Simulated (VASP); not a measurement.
Runs of VASP 6.6.1 on CoO. The typed cell holds 2 atoms: a = 3.029 Å, b = 3.004 Å, c = 3.000 Å, α = 60.55°, β = 60.44°, γ = 60.00°. 

```csv
k mesh,gap on the mesh (eV),pressure (GPa),moment (μB),largest force (eV/Å)
1 × 1 × 1,-,-1.1,(c),6.69
4 × 4 × 4,none,-5.3,2.83,1.18
6 × 6 × 6,none,-4.6,(a),1.15
8 × 8 × 8,none,(b),2.93,1.15
```

Alike in all rows: task single point; level PBEsol; potentials or basis VASP PAW PBE potentials, release 64 (Co, O); spin collinear, ferromagnetic start; cell as given; cutoff (eV) 520; smearing gaussian 0.1 eV.

Q: Fill in the values left out.

A: (a) 2.91; (b) -4.1; (c) 3.00.

Caveats: some runs use coarse meshes; the PAW data sets were made with another functional, which shifts forces and pressure a little; a cell with one magnetic atom can't hold antiferromagnetic order, which such compounds often take; semilocal functionals often make such compounds metallic where correlation or magnetic order opens a gap, which also shifts bond lengths (at least some runs); the stress differs along the axes, from -11 to 2 GPa (at least some runs).

A gap of «none» marks levels without a gap at the run's occupations.

Run times: 4 timed runs behind this (PBEsol single point; inputs of 2 atoms) took 6.1 s to 1.8 min of wall time each, on one MPI rank of Intel Xeon Platinum 8488C (Sapphire Rapids). Launch command of the longest: `mpirun -np 1 vasp_std > vasp.out`. The hosts were shared with other jobs.
